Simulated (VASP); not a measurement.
Wanted: the native input for a VASP 6.6.1 run.

* Task: relaxation of shape and atoms at fixed volume
* Functional: PBE
* Potentials or basis: VASP PAW PBE potentials, release 64 (Hf_pv, C)
* Cutoff: 600 eV
* k mesh: 14 × 14 × 13
* Occupations: fermi-dirac, width 0.08 eV
* Spin: no spin polarisation
* Dipole correction: no
* Further INCAR settings: ALGO = Normal; EDIFF = 1e-06; IBRION = 2; EDIFFG = -0.005; NSW = 50; ISIF = 4

The structure of HfC (WC type) lies in POSCAR:

```
HfC
1.0
    2.8998994439      0.0000000000      0.0000000000
   -1.4499497220      2.5113865868      0.0000000000
    0.0000000000      0.0000000000      2.6121056981
Hf C
1 1
Direct
    0.0000000000      0.0000000000      0.0000000000
    0.3333333333      0.6666666667      0.5000000000
```

One way to write it, as run:

INCAR

```
PREC = Accurate ; ENCUT = 600
EDIFF = 1E-6 ; ISMEAR = -1
SIGMA = 0.08 ; LREAL = False
LASPH = True ; NELM = 100
ALGO = Normal ; ISIF = 4
LWAVE = False ; LCHARG = False
GGA = PE ; IBRION = 2
NSW = 50 ; EDIFFG = -0.005
```

KPOINTS

```
regular mesh
0
Gamma
  14 14 13
```

Potentials or basis: VASP PAW PBE potentials, release 64 (Hf_pv, C).

The run is started by

```sh
$ cat potpaw_PBE.64/Hf_pv/POTCAR potpaw_PBE.64/C/POTCAR > POTCAR
$ mpirun -np 1 vasp_std > vasp.out
```

Results of the run:

```json
{
 "Energy gained by relaxing": "22.6 meV/atom",
 "Ionic steps": "3",
 "Pressure after relaxing": "119.4 GPa",
 "Band gap on the k mesh": "zero (bands 7 and 8 overlap by 0.99 eV)"
}
```

Caveat: spin-orbit coupling is left out, which moves the levels of the heavy elements.

It took 50 s on 1 thread of Intel(R) Xeon(R) Platinum 8488C (Sapphire Rapids), on a shared host, peak memory 0.18 GiB.
